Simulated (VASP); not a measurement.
Write the native input for VASP 6.6.1 that does the following.

```
Task                   : electric field gradients
Functional             : PBE
Potentials or basis    : VASP PAW PBE potentials, release 64 (Hf_pv)
Cutoff                 : 400 eV
k mesh                 : 13 × 13 × 13
Occupations            : fermi-dirac, width 0.05 eV
Spin                   : no spin polarisation
Dipole correction      : no
Further INCAR settings : ALGO = Normal; EDIFF = 1e-08; NBANDS = 11
```

The structure of Hf lies in POSCAR:

```
Hf
1.0
    0.0000000000      2.2043875502      2.2043875502
    2.2043875502      0.0000000000      2.2043875502
    2.2043875502      2.2043875502      0.0000000000
Hf
1
Direct
    0.0000000000      0.0000000000      0.0000000000
```

This cell differs from its parent crystal: volume scaled by 0.95.

These files were run (other wordings do the same):

INCAR

```
PREC     = Accurate       # precision mode
ENCUT    = 400            # plane-wave cutoff, eV
EDIFF    = 1E-8           # SCF threshold, eV
ISMEAR   = -1             # smearing method
SIGMA    = 0.05           # smearing width, eV
LREAL    = F              # projectors in reciprocal space
LASPH    = T              # aspherical terms in the spheres
NELM     = 120            # most SCF steps
ALGO     = Normal         # electronic algorithm
ISIF     = 2              # what is computed and relaxed
LWAVE    = F              # write WAVECAR
LCHARG   = F              # write CHGCAR
GGA      = PE             # functional
LEFG     = T            
NBANDS   = 11             # bands
GGA_COMPAT= F
```

KPOINTS

```
Automatic mesh
0
Gamma
  13 13 13
```

Potentials or basis: VASP PAW PBE potentials, release 64 (Hf_pv).

Command:

```console
$ cat potpaw_PBE.64/Hf_pv/POTCAR > POTCAR
$ mpirun -np 1 vasp_std > vasp.out
```

It gave:

```json
{"Pressure": "5.3 GPa", "Band gap on the k mesh": "zero (band 5 reaches 6.47 eV, above the bottom of band 6 at 4.47 eV)"}
```

Caveat: without QUAD_EFG the Cq values of the log hold for a quadrupole moment of 1 mb, not for the nuclei; spin-orbit coupling is left out, which moves the levels of the heavy elements.

Run time: 9 s on 1 thread of Intel Xeon 6975P-C (shared host), peak memory 0.13 GiB.
